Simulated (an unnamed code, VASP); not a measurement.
BAs in VASP and in the unnamed code

```xyz
2
Lattice="0.0000 2.3423 2.3762 2.3423 0.0000 2.3762 2.3423 2.3423 0.0000" Properties=species:S:1:pos:R:3 pbc="T T T"
B     0.0000    0.0000    0.0000
As    1.1712    1.1712    1.1881
```

Change from the starting cell: strained cell.

Alike in both runs: functional LDA; k mesh 8 × 8 × 8; occupations gaussian, width 0.02 eV; no spin polarisation.

The unnamed code relaxed the structure, and its values are those at the end. VASP's run is a single point on that final structure, the one shown.

|  | VASP | unnamed code |
| --- | --- | --- |
| version | VASP 6.6.1 | unnamed code |
| potentials or method | VASP PAW LDA potentials, release 64 (B, As) | scalar-relativistic, plane waves, PAW |
| plane-wave cutoff (eV) | 500 | 420 |
| valence electrons in the cell | 8 | 18 |

The unnamed code gave:

| Item | Value |
| --- | --- |
| gap on the k mesh at the Fermi level (eV) | 1.00 |
| least direct gap on the mesh (eV) | 3.23 |
| pressure (GPa) | 2.4 |

Q: Estimate VASP's values.

A: gap on the k mesh at the Fermi level (eV): 0.99; least direct gap on the mesh (eV): 3.23; pressure (GPa): 3.5.

The unnamed code warns that its potentials were made for another functional, while VASP's fit it. LDA's correlation is that of Perdew and Zunger in VASP and of Perdew and Wang (1992) in the unnamed code. VASP's potentials hold 8 valence electrons a cell and the unnamed code's 18, so a difference there can come from the potentials and not from the codes. The unnamed code's warnings: stress scf threshold loose.

Time and hardware:

- unnamed code: 4 s of wall time on 3 threads of an Intel Xeon at 2.6 GHz (Ice Lake), started by `dft run input.yaml --threads 3 --pin off --max-ram 6144MiB --backend cpu --events-out ev --progress --plain --runs-dir out`.

Each run was timed once on a host shared with other jobs, which can slow it. The unnamed code's time covers its whole relaxation. The unnamed code was a development build. These times show the scale of the cost.
